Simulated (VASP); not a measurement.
# NiO (R-3m) in VASP: single point with r2SCAN

Aim: the single point of NiO with r2SCAN.

All numbers are computed with VASP 6.6.1; they aren't measurements. Logs are shortened: lines on timing, memory, paths and dates and some standing lists are left out, and cuts for length are marked.

**1. The cell of the first run**

The typed cell holds 4 atoms: a = 5.896 Å, b = 2.948 Å, c = 2.948 Å, α = 60.08°, β = 60.08°, γ = 60.08°.

**2. Single point, r2SCAN, collinear spin, ferromagnetic start**

Contents of POSCAR:

```
NiO
1.0
    2.9516968900      1.7041629900      4.8113400000
   -1.4758484400      0.8520815000      2.4056700000
    0.0000000000     -1.7041629900      2.4056700000
Ni O
2 2
Direct
    0.0000000000      0.0000000000      0.0000000000
    0.5000000000      0.0000000000      0.0000000000
    0.2500000000      0.5000000000      0.5000000000
    0.7500000000      0.5000000000      0.5000000000
```

Contents of INCAR.step1:

```
  ALGO = Normal
  EDIFF = 1E-4
  ENCUT = 520
  GGA = PE
  ISMEAR = -1
  ISPIN = 2
  LASPH = True
  LCHARG = False
  LMAXMIX = 4
  LREAL = False
  LWAVE = True
  MAGMOM = 2 2 0 0
  NBANDS = 28
  NELM = 150
  PREC = Accurate
  SIGMA = 0.05
```

Contents of INCAR.step2:

```
  ALGO = Normal
  EDIFF = 1E-6
  ENCUT = 520
  ISIF = 2
  ISMEAR = -1
  ISPIN = 2
  ISTART = 1
  LASPH = True
  LCHARG = False
  LMAXMIX = 4
  LMIXTAU = True
  LORBIT = 11
  LREAL = False
  LWAVE = False
  MAGMOM = 2 2 0 0
  METAGGA = R2SCAN
  NBANDS = 28
  NELM = 150
  PREC = Accurate
  SIGMA = 0.05
```

Contents of KPOINTS:

```
k-points
0
Gamma
  4 8 8
```

Potentials or basis: VASP PAW PBE potentials, release 64 (Ni, O).

The run is started by

```bash
cat potpaw_PBE.64/Ni/POTCAR potpaw_PBE.64/O/POTCAR > POTCAR
cp INCAR.step1 INCAR
mpirun -np 1 vasp_std > vasp.out
cp INCAR.step2 INCAR
mpirun -np 1 vasp_std > vasp.out
```

OUTCAR:

```text
EDIFF = 1E-6
   ENCUT = 520
   ISIF = 2
   ISMEAR = -1
   ISPIN = 2
   ISTART = 1
   LASPH = True
   LORBIT = 11
   LREAL = False
   METAGGA = R2SCAN
   NELM = 150
   PREC = Accurate

 ion  position               nearest neighbor table
   1  0.000  0.000  0.000-   4 2.09   3 2.09   3 2.09   4 2.09   4 2.09   3 2.09   2 2.95   2 2.95
                             2 2.95   2 2.95   2 2.95   2 2.95
   2  0.500  0.000  0.000-   3 2.09   4 2.09   4 2.09   3 2.09   4 2.09   3 2.09   1 2.95   1 2.95
                             1 2.95   1 2.95   1 2.95   1 2.95
   3  0.250  0.500  0.500-   1 2.09   2 2.09   2 2.09   1 2.09   2 2.09   1 2.09
   4  0.750  0.500  0.500-   2 2.09   1 2.09   1 2.09   2 2.09   2 2.09   1 2.09

  LATTYP: Found a base centered monoclinic cell.
 ALAT       =     5.1042300182
 B/A-ratio  =     0.5782844574
 C/A-ratio  =     1.0016180607
 COS(beta)  =    -0.3338726860

  Lattice vectors:

 A1 = (   0.0000000000,   1.7041629900,  -2.4056700000)
 A2 = (   1.4758484400,  -0.8520815000,  -2.4056700000)
 A3 = (  -4.4275453300,  -2.5562444800,   0.0000000000)

Analysis of symmetry for initial positions (statically):
=====================================================================
 Subroutine PRICEL returns following result:

  LATTYP: Found a trigonal (rhomboedric) cell.
 ALAT       =     2.9481213774
 COS(alpha) =     0.4987864555
[... 12 lines left out ...]
 Subroutine GETGRP returns: Found  4 space group operations
 (whereof  4 operations were pure point group operations)
 out of a pool of  4 trial point group operations.

The static configuration has the point symmetry C_2h.

Analysis of symmetry for dynamics (positions and initial velocities):
=====================================================================
 Subroutine PRICEL returns following result:

  LATTYP: Found a trigonal (rhomboedric) cell.
 ALAT       =     2.9481213774
 COS(alpha) =     0.4987864555
[... 12 lines left out ...]
 Subroutine GETGRP returns: Found  4 space group operations
 (whereof  4 operations were pure point group operations)
 out of a pool of  4 trial point group operations.

The dynamic configuration has the point symmetry C_2h.

Analysis of structural, dynamic, and magnetic symmetry:
=====================================================================
 Subroutine PRICEL returns following result:

  LATTYP: Found a trigonal (rhomboedric) cell.
 ALAT       =     2.9481213774
 COS(alpha) =     0.4987864555
[... 12 lines left out ...]
 Subroutine GETGRP returns: Found  4 space group operations
 (whereof  4 operations were pure point group operations)
 out of a pool of  4 trial point group operations.

The overall configuration has the point symmetry C_2h.

 Subroutine INISYM returns: Found  4 space group operations
 (whereof  4 operations are pure point group operations),
[... 145 lines left out ...]
   LRPA    =     F    only Hartree local field effects (RPA)
 spin polarized calculation
  energy-cutoff  :      520.00
  volume of cell :       36.30
 maximum number of plane-waves:      1007
 NGX is ok and might be reduce to    48
   NGX = 21   NGY = 11   NGZ = 11

 number of electron      32.0000002 magnetization       3.9999498

 Free energy of the ion-electron system (eV)
  ---------------------------------------------------
  ext. energy  EPLUGINS =         0.00000000
  ---------------------------------------------------
  free energy    TOTEN  =       -40.21702952 eV

  energy without entropy =      -40.21700874  energy(sigma->0) =      -40.21701913

 E-fermi :   7.9616     XC(G=0): -13.4301

 val. band max:        7.5829463515   @ k =   0.0000   0.5000   0.5000
 cond. band min:       8.2805931585   @ k =   0.0000   0.0000   0.0000
 fundamental gap:      0.6976468071
 Fermi energy:         7.9615647314

 spin component 1

 k-point     1 :       0.0000    0.0000    0.0000
  band No.  band energies     occupation
      1     -13.5579      1.00000
      2     -12.2066      1.00000
      3      -0.6415      1.00000
      4       1.2616      1.00000
      5       1.2725      1.00000
      6       3.5789      1.00000
[... 733 lines left out ...]
     27      27.9574      0.00000
     28      30.2628      0.00000

 [... further k-points ...]

 spin component 2

 k-point     1 :       0.0000    0.0000    0.0000
  band No.  band energies     occupation
      1     -13.0249      1.00000
      2     -11.5879      1.00000
      3      -0.1988      1.00000
      4       3.1224      1.00000
      5       3.1338      1.00000
      6       5.3449      1.00000
[... 733 lines left out ...]
     27      28.2808      0.00000
     28      30.6556      0.00000

 [... further k-points ...]

------------------------ aborting loop because EDIFF is reached ----------------------------------------

  FORCE on cell =-STRESS in cart. coord.  units (eV):
  Direction    XX          YY          ZZ          XY          YZ          ZX
  --------------------------------------------------------------------------------------
  -------------------------------------------------------------------------------------
  Total        0.6027537      0.6027497      0.6731932      0.0000035      0.0000017      0.0000031
  in kB       26.6017554     26.6015783     29.7105081      0.0001534      0.0000772      0.0001382
  external PRESSURE =      27.6379473 kB  Pullay stress =       0.0000000 kB

 VOLUME and BASIS-vectors are now :
 -----------------------------------------------------------------------------
  energy-cutoff  :      520.00
  volume of cell :       36.30
      direct lattice vectors                 reciprocal lattice vectors
     2.951696890  1.704162990  4.811340000     0.169394088  0.097799722  0.069280768
    -1.475848440  0.852081500  2.405670000    -0.338788174  0.195599444  0.138561537
     0.000000000 -1.704162990  2.405670000    -0.000000001 -0.391198888  0.138561538

 POSITION                                       TOTAL-FORCE (eV/Angst)
 -----------------------------------------------------------------------------------
      0.00000      0.00000      0.00000        -0.000000      0.000000     -0.000000
      1.47585      0.85208      2.40567         0.000000     -0.000000     -0.000000
      0.00000      0.00000      3.60851         0.000000      0.000000      0.000000
      1.47585      0.85208      6.01418        -0.000000      0.000000      0.000000
 -----------------------------------------------------------------------------------
    total drift:                               -0.000000     -0.000000      0.000000

  FREE ENERGIE OF THE ION-ELECTRON SYSTEM (eV)
  ---------------------------------------------------
  free  energy   TOTEN  =       -40.2170295197 eV

  energy  without entropy=      -40.2170087352  energy(sigma->0) =      -40.21701913

 total charge

# of ion       s       p       d       tot
------------------------------------------
    1        0.338   0.422   8.175   8.935
    2        0.338   0.422   8.175   8.935
    3        1.555   3.498   0.000   5.053
    4        1.555   3.498   0.000   5.053
--------------------------------------------------
tot          3.786   7.840  16.350  27.976

 magnetization (x)

# of ion       s       p       d       tot
------------------------------------------
    1        0.011   0.012   1.669   1.692
    2        0.011   0.012   1.669   1.692
    3        0.028   0.248   0.000   0.277
    4        0.028   0.248   0.000   0.277
--------------------------------------------------
tot          0.079   0.521   3.338   3.938
```

Run time: 11 min. Hardware: 1 thread of Oxide Virtual Turin-like, shared host; peak memory 0.24 GiB.

What came out:

| Quantity | Value |
| --- | --- |
| Free energy | -40.2170 eV |
| Pressure | 2.8 GPa |
| Band gap on the k mesh | 0.70 eV |
| Net moment | 4.00 μB per cell |
| Site moments | Ni +1.69; O +0.28 μB |
| Valence electrons inside the program's atomic spheres | Ni 8.94; O 5.05 |

Caveat: semilocal functionals underestimate gaps, and a narrow one can read as zero; the PAW data sets were made with another functional, which shifts forces and pressure a little. r2SCAN opens gaps a little over a GGA but as a rule still falls short of measured ones.
